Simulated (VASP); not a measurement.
# Sn (I4_1/amd) in VASP: elastic constants with LDA

Aim: the elastic constants of Sn with LDA.

All numbers are computed with VASP 6.6.1; they aren't measurements. Logs are shortened: lines on timing, memory, paths and dates and some standing lists are left out, and cuts for length are marked.

**1. The cell of the first run**

The structure is tetragonal, space group I4_1/amd (No. 141). The conventional cell has a = 5.880 Å, b = 5.880 Å, c = 3.199 Å, α = 90.00°, β = 90.00°, γ = 90.00°. Within 4.0 Å of Sn (site symmetry -4m2) lie 10 Sn at 3.05 to 3.79 Å.

**2. Elastic constants, LDA**

The input, INCAR:

```
ALGO = Fast
EDIFF = 1E-8
ENCUT = 600
IBRION = 6
ISIF = 3
ISMEAR = -1
LASPH = True
LCHARG = False
LREAL = False
LWAVE = False
NELM = 60
NFREE = 2
NSW = 1
POTIM = 0.015
PREC = Accurate
SIGMA = 0.05
```

The input, KPOINTS:

```
k-points
0
Gamma
  7 7 7
```

The input, POSCAR:

```
Sn
1.0
   -2.9401404553      2.9401404553      1.5993019889
    2.9401404553     -2.9401404553      1.5993019889
    2.9401404553      2.9401404553     -1.5993019889
Sn
2
Direct
    0.0000000000      0.0000000000      0.0000000000
    0.7500000000      0.2500000000      0.5000000000
```

Potentials or basis: VASP PAW LDA potentials, release 64 (Sn_d).

Launch:

```console
$ cat potpaw_LDA.64/Sn_d/POTCAR > POTCAR
$ mpirun -np 1 vasp_std > vasp.out
```

OUTCAR:

```text
EDIFF = 1E-8
   ENCUT = 600
   IBRION = 6
   ISIF = 3
   ISMEAR = -1
   LASPH = True
   LREAL = False
   NELM = 60
   NFREE = 2
   NSW = 1
   POTIM = 0.015
   PREC = Accurate

 ion  position               nearest neighbor table
   1  0.000  0.000  0.000-   2 3.05   2 3.05   2 3.05   2 3.05
   2  0.750  0.250  0.500-   1 3.05   1 3.05   1 3.05   1 3.05

  LATTYP: Found a body centered tetragonal cell.
 ALAT       =     5.8802809106
 C/A-ratio  =     0.5439542815

  Lattice vectors:

 A1 = (  -2.9401404553,   2.9401404553,   1.5993019889)
 A2 = (   2.9401404553,  -2.9401404553,   1.5993019889)
 A3 = (   2.9401404553,   2.9401404553,  -1.5993019889)

Analysis of symmetry for initial positions (statically):
=====================================================================
 Subroutine PRICEL returns:
 Original cell was already a primitive cell.

 Routine SETGRP: Setting up the symmetry group for a
 body centered tetragonal supercell.

 Subroutine GETGRP returns: Found 16 space group operations
 (whereof  8 operations were pure point group operations)
 out of a pool of 16 trial point group operations.

The static configuration has the point symmetry D_2d.
 The point group associated with its full space group is D_4h.

Analysis of symmetry for dynamics (positions and initial velocities):
=====================================================================
 Subroutine PRICEL returns:
 Original cell was already a primitive cell.

 Routine SETGRP: Setting up the symmetry group for a
 body centered tetragonal supercell.

 Subroutine GETGRP returns: Found 16 space group operations
 (whereof  8 operations were pure point group operations)
[... 357 lines left out ...]
      5     -13.7860      2.00000
      6     -13.7802      2.00000
[... 481 lines left out ...]
      5     -13.8337      2.00000
      6     -13.7899      2.00000
[... 10 lines left out ...]
     17      13.2299      0.00000
     18      13.2563      0.00000

 [... further k-points ...]

------------------------ aborting loop because EDIFF is reached ----------------------------------------

  FORCE on cell =-STRESS in cart. coord.  units (eV):
  Direction    XX          YY          ZZ          XY          YZ          ZX
  --------------------------------------------------------------------------------------
  -------------------------------------------------------------------------------------
  Total       -1.0654274     -1.1420432     -0.8660498      0.0000000      0.0000000      0.0000000
  in kB      -30.8679531    -33.0876924    -25.0915103      0.0000000      0.0000000      0.0000000
  external PRESSURE =     -29.6823852 kB  Pullay stress =       0.0000000 kB
[... 17 lines left out ...]
  FREE ENERGIE OF THE ION-ELECTRON SYSTEM (eV)
  ---------------------------------------------------
  free  energy   TOTEN  =        -8.9833661346 eV

  energy  without entropy=       -8.9739038134  energy(sigma->0) =       -8.97863497

 INTERNAL STRAIN TENSORS FROM STRAINED CELLS
 ============================================

 INTERNAL STRAIN TENSOR FOR ION    1 for displacements in x,y,z  (eV/Angst):
          X           Y           Z          XY          YZ          ZX
  --------------------------------------------------------------------------------
  x    -0.00000    -0.00000    -0.00000     0.00000     0.00000    -1.56093
  y    -0.00000    -0.00000    -0.00000    -0.00000     1.56063     0.00000
  z    -2.58528     2.58578    -0.00000     0.00001     0.00005    -0.00011

 INTERNAL STRAIN TENSORS FROM DISPLACED ATOMS
 ============================================

 INTERNAL STRAIN TENSOR FOR ION    1 for displacements in x,y,z  (eV/Angst):
          X           Y           Z          XY          YZ          ZX
  --------------------------------------------------------------------------------
  x     0.00000     0.00000     0.00000     0.00000     0.00000    -1.48559
  y     0.00000     0.00000     0.00000     0.00000     1.48559     0.00000
  z    -2.54990     2.54990     0.00000     0.00000     0.00000     0.00000

 INTERNAL STRAIN TENSOR FOR ION    2 for displacements in x,y,z  (eV/Angst):
          X           Y           Z          XY          YZ          ZX
  --------------------------------------------------------------------------------
  x     0.00000     0.00000     0.00000     0.00000     0.00000     1.48559
  y     0.00000     0.00000     0.00000     0.00000    -1.48559     0.00000
  z     2.54990    -2.54990     0.00000     0.00000     0.00000     0.00000

 Eigenvectors and eigenvalues of the dynamical matrix
 ----------------------------------------------------

   1 f  =    3.336768 THz    20.965529 2PiTHz  111.302586 cm-1    13.799756 meV
             X         Y         Z           dx          dy          dz
      0.000000  0.000000  0.000000     0.707107    0.000000    0.000000
      0.000000  2.940140  0.799651    -0.707107    0.000000    0.000000
[... 16 lines left out ...]
   5 f  =    0.000000 THz     0.000000 2PiTHz    0.000000 cm-1     0.000000 meV
             X         Y         Z           dx          dy          dz
      0.000000  0.000000  0.000000    -0.253603    0.041001   -0.658790
      0.000000  2.940140  0.799651    -0.253603    0.041001   -0.658790

   6 f/i=    0.000000 THz     0.000000 2PiTHz    0.000002 cm-1     0.000000 meV
             X         Y         Z           dx          dy          dz
      0.000000  0.000000  0.000000    -0.267849   -0.651416    0.062567
      0.000000  2.940140  0.799651    -0.267849   -0.651416    0.062567

--------------------------------------------------------------------------------------------------------

 ELASTIC MODULI CONTR FROM IONIC RELAXATION (kBar)
 Direction    XX          YY          ZZ          XY          YZ          ZX
 --------------------------------------------------------------------------------
 XX       -4962.0857   4962.0857      0.0000      0.0000     -0.0000     -0.0000
 YY        4962.0857  -4962.0857      0.0000      0.0000      0.0000      0.0000
 ZZ           0.0000      0.0000      0.0000      0.0000      0.0000      0.0000
 XY           0.0000      0.0000      0.0000      0.0000      0.0000      0.0000
 YZ          -0.0000      0.0000      0.0000      0.0000    -23.6470      0.0000
 ZX          -0.0000      0.0000      0.0000      0.0000      0.0000    -23.6469
 --------------------------------------------------------------------------------

 TOTAL ELASTIC MODULI (kBar)
 Direction    XX          YY          ZZ          XY          YZ          ZX
 --------------------------------------------------------------------------------
 XX       -3812.3492   4975.7692    299.6748      0.0000     -0.0000     -0.0000
 YY        4975.7692  -3812.3492    299.6748      0.0000      0.0000      0.0000
 ZZ         299.6748    299.6748    847.6646      0.0000      0.0000      0.0000
 XY           0.0000      0.0000      0.0000    117.2998      0.0000      0.0000
 YZ          -0.0000      0.0000      0.0000      0.0000    217.6303      0.0000
 ZX          -0.0000      0.0000      0.0000      0.0000      0.0000    217.6303
 --------------------------------------------------------------------------------
```

Run time: 36 min. Hardware: 1 thread of Oxide Virtual Turin-like, shared host; peak memory 0.32 GiB.

What came out:

- Voigt bulk modulus: 46 GPa
- Highest phonon frequency at Γ: 111 cm⁻¹

Phonon frequencies in cm⁻¹ (negative: imaginary):
```
              q point       frequencies
(0.000, 0.000, 0.000)  0 0 0 13 111 111
```

Elastic tensor in Voigt notation (GPa, in the Cartesian axes of the cell as first typed):
```
-384  494   27    0    0    0
 494 -384   27    0    0    0
  27   27   82    0    0    0
   0    0    0   22    0    0
   0    0    0    0   22    0
   0    0    0    0    0   12
```

Clamped-ion elastic tensor (GPa):
```
112  -2  27   0   0   0
 -2 112  27   0   0   0
 27  27  82   0   0   0
  0   0   0  24   0   0
  0   0   0   0  24   0
  0   0   0   0   0  12
```

Note on the elastic constants: the pressures along x, y and z are −3.2, −3.2 and −2.5 GPa, from OUTCAR's first "in kB" line. That line isn't among those quoted here. VASP's IBRION = 6 tables leave the pressure out of the nine constants of the upper-left block (C11, C12, …, C33). This is a convention, and it matters only for a stressed cell: the moduli and the test of stability need the slopes of stress against strain, which include it. So each of those nine had the mean of the pressures along its two axes added, and the others, such as C44, are unchanged. For a stress that isn't hydrostatic this is approximate, and the constants may still be off by about 0.68 GPa. That makes C11 −384 GPa in place of −381, and the Voigt bulk modulus 46 GPa in place of 49. The table in the OUTCAR excerpt is as VASP printed it.

Caveat: the cell is under stress, which shifts elastic constants; the elastic tensor has a negative eigenvalue, so either the cell is unstable as it stands or the mesh is too thin; spin-orbit coupling is left out, which moves the levels of the heavy elements.
